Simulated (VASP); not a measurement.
# Sn2Te (P4/mmm) in VASP: single point with PBE

Aim: the single point of Sn2Te with PBE.

Everything below comes from runs of VASP 6.6.1. Logs are shortened: lines on timing, memory, paths and dates and some standing lists are left out, and cuts for length are marked.

## 1. The cell of the first run

The structure is tetragonal, space group P4/mmm (No. 123). Conventional cell: a = 4.866 Å, b = 4.866 Å, c = 4.866 Å, α = 90.00°, β = 90.00°, γ = 90.00°. Sn (site symmetry mmm) has 4 Sn at 3.44 Å and 4 Te at 3.44 Å within 4.5 Å. Within 4.5 Å of Te (site symmetry 4/mmm) lie 8 Sn at 3.44 Å.

## 2. Single point, PBE

File INCAR:

```
SYSTEM = Sn2Te
PREC = Accurate ; ENCUT = 500
EDIFF = 1E-6 ; ISMEAR = 0
SIGMA = 0.1 ; LREAL = .False.
LASPH = .True. ; NELM = 120
ALGO = Normal ; ISIF = 2
LWAVE = .False. ; LCHARG = .False.
GGA = PE ; NBANDS = 24
GGA_COMPAT = .False.
```

File KPOINTS:

```
regular mesh
0
Gamma
  4 4 4
  0 0 0
```

File POSCAR:

```
Sn2Te
1.0
    4.8656220000      0.0000000000      0.0000000000
    0.0000000000      4.8656220000      0.0000000000
    0.0000000000      0.0000000000      4.8656220000
Sn Te
2 1
Direct
    0.5000000000      0.5000000000      0.0000000000
    0.0000000000      0.5000000000      0.5000000000
    0.0000000000      0.0000000000      0.0000000000
```

Potentials or basis: VASP PAW PBE potentials, release 64 (Sn_d, Te).

On the command line:

```sh
> cat potpaw_PBE.64/Sn_d/POTCAR potpaw_PBE.64/Te/POTCAR > POTCAR
> mpirun -np 1 vasp_std > vasp.out
```

OUTCAR:

```text
SYSTEM = Sn2Te
   PREC = Accurate
   ENCUT = 500
   EDIFF = 1E-6
   ISMEAR = 0
   LREAL = .False.
   LASPH = .True.
   NELM = 120
   ISIF = 2
   GGA = PE

 ion  position               nearest neighbor table
   1  0.500  0.500  0.000-   2 3.44   3 3.44   2 3.44   3 3.44   2 3.44   3 3.44   2 3.44   3 3.44

   2  0.000  0.500  0.500-   1 3.44   3 3.44   1 3.44   3 3.44   3 3.44   3 3.44   1 3.44   1 3.44

   3  0.000  0.000  0.000-   1 3.44   2 3.44   2 3.44   1 3.44   2 3.44   2 3.44   1 3.44   1 3.44

  LATTYP: Found a simple cubic cell.
 ALAT       =     4.8656220000

  Lattice vectors:

 A1 = (   4.8656220000,   0.0000000000,   0.0000000000)
 A2 = (   0.0000000000,   4.8656220000,   0.0000000000)
 A3 = (   0.0000000000,   0.0000000000,   4.8656220000)

Analysis of symmetry for initial positions (statically):
=====================================================================
 Subroutine PRICEL returns:
 Original cell was already a primitive cell.

 Routine SETGRP: Setting up the symmetry group for a
 simple cubic supercell.

 Subroutine GETGRP returns: Found 16 space group operations
 (whereof 16 operations were pure point group operations)
 out of a pool of 48 trial point group operations.

The static configuration has the point symmetry D_4h.

Analysis of symmetry for dynamics (positions and initial velocities):
=====================================================================
 Subroutine PRICEL returns:
 Original cell was already a primitive cell.

 Routine SETGRP: Setting up the symmetry group for a
 simple cubic supercell.

 Subroutine GETGRP returns: Found 16 space group operations
 (whereof 16 operations were pure point group operations)
 out of a pool of 48 trial point group operations.

The dynamic configuration has the point symmetry D_4h.

 Subroutine INISYM returns: Found 16 space group operations
 (whereof 16 operations are pure point group operations),
 and found     1 'primitive' translations

----------------------------------------------------------------------------------------

                                     Primitive cell

  volume of cell :     115.1901

  direct lattice vectors                    reciprocal lattice vectors
     4.865622000  0.000000000  0.000000000     0.205523569  0.000000000  0.000000000
     0.000000000  4.865622000  0.000000000     0.000000000  0.205523569  0.000000000
     0.000000000  0.000000000  4.865622000     0.000000000  0.000000000  0.205523569

  length of vectors
     4.865622000  4.865622000  4.865622000     0.205523569  0.205523569  0.205523569

  position of ions in fractional coordinates (direct lattice)
     0.500000000  0.500000000  0.000000000
     0.000000000  0.500000000  0.500000000
     0.000000000  0.000000000  0.000000000

  ion indices of the primitive-cell ions
   primitive index   ion index
                 1           1
                 2           2
                 3           3

----------------------------------------------------------------------------------------

 KPOINTS: regular mesh

Automatic generation of k-mesh.
 Grid dimensions read from file:
 generate k-points for:    4    4    4

 Generating k-lattice:

  Cartesian coordinates                     Fractional coordinates (reciprocal lattice)
     0.051380892  0.000000000  0.000000000     0.250000000  0.000000000  0.000000000
     0.000000000  0.051380892  0.000000000     0.000000000  0.250000000  0.000000000
     0.000000000  0.000000000  0.051380892     0.000000000  0.000000000  0.250000000

  Length of vectors
     0.051380892  0.051380892  0.051380892

  Shift w.r.t. Gamma in fractional coordinates (k-lattice)
     0.000000000  0.000000000  0.000000000

 Subroutine IBZKPT returns following result:
 ===========================================

 Found     18 irreducible k-points:

 Following reciprocal coordinates:
            Coordinates               Weight
  0.000000  0.000000  0.000000      1.000000
  0.250000  0.000000  0.000000      4.000000
  0.000000  0.250000  0.000000      2.000000
  0.500000  0.000000  0.000000      2.000000
  0.000000  0.500000  0.000000      1.000000
  0.250000  0.250000  0.000000      8.000000
[... 10 lines left out ...]
  0.500000  0.250000  0.500000      2.000000
  0.500000  0.500000  0.500000      1.000000
   k-points           NKPTS =     18   k-points in BZ     NKDIM =     18   number of bands    NBANDS=     24
   number of dos      NEDOS =    301   number of ions     NIONS =      3
   total plane-waves  NPLWV =  46656
   dimension x,y,z NGX =    36 NGY =   36 NGZ =   36
   dimension x,y,z NGXF=    72 NGYF=   72 NGZF=   72
   ions per type =               2   1
   NGX,Y,Z   is equivalent  to a cutoff of  12.30, 12.30, 12.30 a.u.
   NGXF,Y,Z  is equivalent  to a cutoff of  24.60, 24.60, 24.60 a.u.
 SYSTEM =  Sn2Te
   PREC   = accura    normal or accurate (medium, high low for compatibility)
   ISTART =      0    job   : 0-new  1-cont  2-samecut
   ICHARG =      2    charge: 1-file 2-atom 10-const
   ISPIN  =      1    spin polarized calculation?
   LNONCOLLINEAR =      F non collinear calculations
   LSORBIT =      F    spin-orbit coupling
   LASPH  =      T    aspherical Exc in radial PAW
   ENCUT  =  500.0 eV  36.75 Ry    6.06 a.u.   8.87  8.87  8.87*2*pi/ulx,y,z
   NELM   =    120;   NELMIN=  2; NELMDL= -5     # of ELM steps
   EDIFF  = 0.1E-05   stopping-criterion for ELM
   LREAL  =      F    real-space projection
   EDIFFG = 0.1E-04   stopping-criterion for IOM
   NSW    =      0    number of steps for IOM
   IBRION =     -1    ionic relax: 0-MD 1-quasi-New 2-CG
   NFREE  =      0    steps in history (QN), initial steepest desc. (CG)
   ISIF   =      2    stress and relaxation
   ISYM   =      2    0-nonsym 1-usesym 2-fastsym
   POTIM  = 0.5000    time-step for ionic-motion
   TEBEG  =    0.0;   TEEND  =   0.0 temperature during run
   PSTRESS=    0.0 pullay stress
   NELECT =      34.0000    total number of electrons
   NUPDOWN=      -1.0000    fix difference up-down
   EMIN   =  10.00;   EMAX   =-10.00  energy-range for DOS
   EFERMI =   0.00;   METHOD = LEGACY
   ISMEAR =     0;   SIGMA  =   0.10  broadening in eV -4-tet -1-fermi 0-gaus
   EFERMI_NEDOS =   21; number of points for ismear=-14 and -15
   IALGO  =     38    algorithm
   IMIX   =      4    mixing-type and parameters
     AMIX     =   0.40;   BMIX     =  1.00
     AMIX_MAG =   1.60;   BMIX_MAG =  1.00
  volume/ion in A,a.u.               =      38.40       259.11
  Fermi-wavevector in a.u.,A,eV,Ry     =   1.090007  2.059815 16.165301  1.188116
  Thomas-Fermi vector in A             =   2.226223
   LORBIT       =      0    0 simple, 1 ext, 2 COOP (PROOUT), +10 PAW based schemes
   GGA     = PE    functional components
   LHFCALC =     F    Hartree Fock is set to
   AEXX    =    0.0000 exact exchange contribution
   IVDW    =     0    specifies the selected vdW correction
   LEPSILON=     F    determine dielectric tensor
   LRPA    =     F    only Hartree local field effects (RPA)
 non-spin polarized calculation
 Gauss-broadening in eV      SIGMA  =   0.10
  energy-cutoff  :      500.00
  volume of cell :      115.19
 maximum number of plane-waves:      2968
 NGX is ok and might be reduce to    36

 number of electron      34.0000015 magnetization

 Free energy of the ion-electron system (eV)
  ---------------------------------------------------
  ext. energy  EPLUGINS =         0.00000000
  ---------------------------------------------------
  free energy    TOTEN  =       -10.58048234 eV

  energy without entropy =      -10.55920725  energy(sigma->0) =      -10.56984480

 E-fermi :   4.8954     XC(G=0):  -8.5613

 val. band max:        4.8163702847   @ k =   0.5000   0.5000   0.0000
 cond. band min:       4.9141254551   @ k =   0.0000   0.5000   0.2500
 fundamental gap:      0.0977551704
 Fermi energy:         4.8954432455

 k-point     1 :       0.0000    0.0000    0.0000
  band No.  band energies     occupation
      1     -17.0910      2.00000
      2     -17.0725      2.00000
      3     -17.0531      2.00000
      4     -17.0531      2.00000
      5     -17.0274      2.00000
      6     -17.0171      2.00000
[... 16 lines left out ...]
     23       9.0772      0.00000
     24      10.7773      0.00000

 k-point     2 :       0.2500    0.0000    0.0000
  band No.  band energies     occupation
      1     -17.0812      2.00000
      2     -17.0500      2.00000
      3     -17.0492      2.00000
      4     -17.0477      2.00000
      5     -17.0362      2.00000
      6     -17.0181      2.00000
[... 16 lines left out ...]
     23       8.2343      0.00000
     24      11.2391      0.00000

 k-point     3 :       0.0000    0.2500    0.0000
  band No.  band energies     occupation
      1     -17.0897      2.00000
      2     -17.0725      2.00000
      3     -17.0539      2.00000
      4     -17.0539      2.00000
      5     -17.0261      2.00000
      6     -17.0167      2.00000
[... 16 lines left out ...]
     23       8.7277      0.00000
     24      11.5767      0.00000

 k-point     4 :       0.5000    0.0000    0.0000
  band No.  band energies     occupation
      1     -17.0586      2.00000
      2     -17.0577      2.00000
      3     -17.0456      2.00000
      4     -17.0440      2.00000
      5     -17.0235      2.00000
      6     -17.0229      2.00000
[... 16 lines left out ...]
     23      10.6581      0.00000
     24      11.0969      0.00000

 k-point     5 :       0.0000    0.5000    0.0000
  band No.  band energies     occupation
      1     -17.0885      2.00000
      2     -17.0724      2.00000
      3     -17.0547      2.00000
      4     -17.0547      2.00000
      5     -17.0249      2.00000
      6     -17.0162      2.00000
[... 289 lines left out ...]
 k-point    16 :       0.5000    0.5000    0.2500
  band No.  band energies     occupation
      1     -17.0692      2.00000
      2     -17.0688      2.00000
      3     -17.0636      2.00000
      4     -17.0379      2.00000
      5     -17.0305      2.00000
      6     -17.0099      2.00000
[... 16 lines left out ...]
     23       8.7969      0.00000
     24      12.9071      0.00000

 k-point    17 :       0.5000    0.2500    0.5000
  band No.  band energies     occupation
      1     -17.0804      2.00000
      2     -17.0804      2.00000
      3     -17.0691      2.00000
      4     -17.0434      2.00000
      5     -17.0239      2.00000
      6     -17.0040      2.00000
[... 16 lines left out ...]
     23      10.5617      0.00000
     24      13.3416      0.00000

 k-point    18 :       0.5000    0.5000    0.5000
  band No.  band energies     occupation
      1     -17.0794      2.00000
      2     -17.0794      2.00000
      3     -17.0708      2.00000
      4     -17.0438      2.00000
      5     -17.0241      2.00000
      6     -17.0042      2.00000
[... 16 lines left out ...]
     23      10.6493      0.00000
     24      13.2501      0.00000

------------------------ aborting loop because EDIFF is reached ----------------------------------------

  FORCE on cell =-STRESS in cart. coord.  units (eV):
  Direction    XX          YY          ZZ          XY          YZ          ZX
  --------------------------------------------------------------------------------------
  -------------------------------------------------------------------------------------
  Total       -2.5493363     -2.5251966     -2.5493363      0.0000000      0.0000000     -0.0000000
  in kB      -35.4586844    -35.1229254    -35.4586844      0.0000000      0.0000000     -0.0000000
  external PRESSURE =     -35.3467647 kB  Pullay stress =       0.0000000 kB

 VOLUME and BASIS-vectors are now :
 -----------------------------------------------------------------------------
  energy-cutoff  :      500.00
  volume of cell :      115.19
      direct lattice vectors                 reciprocal lattice vectors
     4.865622000  0.000000000  0.000000000     0.205523569  0.000000000  0.000000000
     0.000000000  4.865622000  0.000000000     0.000000000  0.205523569  0.000000000
     0.000000000  0.000000000  4.865622000     0.000000000  0.000000000  0.205523569

 POSITION                                       TOTAL-FORCE (eV/Angst)
 -----------------------------------------------------------------------------------
      2.43281      2.43281      0.00000         0.000000      0.000000      0.000000
      0.00000      2.43281      2.43281         0.000000      0.000000      0.000000
      0.00000      0.00000      0.00000         0.000000      0.000000      0.000000
 -----------------------------------------------------------------------------------
    total drift:                                0.000000      0.000000      0.000000

  FREE ENERGIE OF THE ION-ELECTRON SYSTEM (eV)
  ---------------------------------------------------
  free  energy   TOTEN  =       -10.5804823416 eV

  energy  without entropy=      -10.5592072540  energy(sigma->0) =      -10.56984480
```

Wall time 31 s (1 thread of Intel Xeon 8481C, shared host); peak memory 0.22 GiB.

What came out:

```yaml
Free_energy: -10.5805 eV
Pressure: -3.5 GPa
Band_gap_on_the_k_mesh: zero (bands 17 and 18 overlap by 1.87 eV)
```

Caveat: the cell stands under tension; spin-orbit coupling is left out, which moves the levels of the heavy elements.

The gap in the log of VASP goes by the Fermi energy; the results here count the filled bands.